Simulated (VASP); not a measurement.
Write the native input for VASP 6.6.1 that does the following.

* Task: single point
* Functional: LDA
* Potentials or basis: VASP PAW LDA potentials, release 64 (Zn, S)
* Cutoff: 500 eV
* k mesh: 10 × 10 × 10
* Occupations: gaussian, width 0.02 eV
* Spin: no spin polarisation
* Dipole correction: no
* Further INCAR settings: ALGO = Normal; EDIFF = 1e-06; NBANDS = 16

The structure of ZnS lies in POSCAR:

```
ZnS
1.0
    0.0000000000      2.6483808226      2.6483808226
    2.6483808226      0.0000000000      2.6483808226
    2.6483808226      2.6483808226      0.0000000000
Zn S
1 1
Direct
    0.0000000000      0.0000000000      0.0000000000
    0.7500000000      0.7500000000      0.7500000000
```

The input as run:

INCAR

```
PREC     = Accurate       # precision mode
ENCUT    = 500            # plane-wave cutoff, eV
EDIFF    = 1E-6           # SCF threshold, eV
ISMEAR   = 0              # smearing method
SIGMA    = 0.02           # smearing width, eV
LREAL    = F              # projectors in reciprocal space
LASPH    = T              # aspherical terms in the spheres
NELM     = 120            # most SCF steps
ALGO     = Normal         # electronic algorithm
ISIF     = 2              # what is computed and relaxed
LWAVE    = F              # write WAVECAR
LCHARG   = F              # write CHGCAR
NBANDS   = 16             # bands
GGA_COMPAT= F
```

KPOINTS

```
regular mesh
0
Gamma
  10 10 10
```

Potentials or basis: VASP PAW LDA potentials, release 64 (Zn, S).

The run is started by

```console
$ cat potpaw_LDA.64/Zn/POTCAR potpaw_LDA.64/S/POTCAR > POTCAR
$ mpirun -np 1 vasp_std > vasp.out
```

Results of the run:

* Pressure: 0.2 GPa
* Band gap on the k mesh: 2.16 eV

It took 24 s on 1 thread of Intel Xeon 8481C (shared host), peak memory 0.15 GiB.
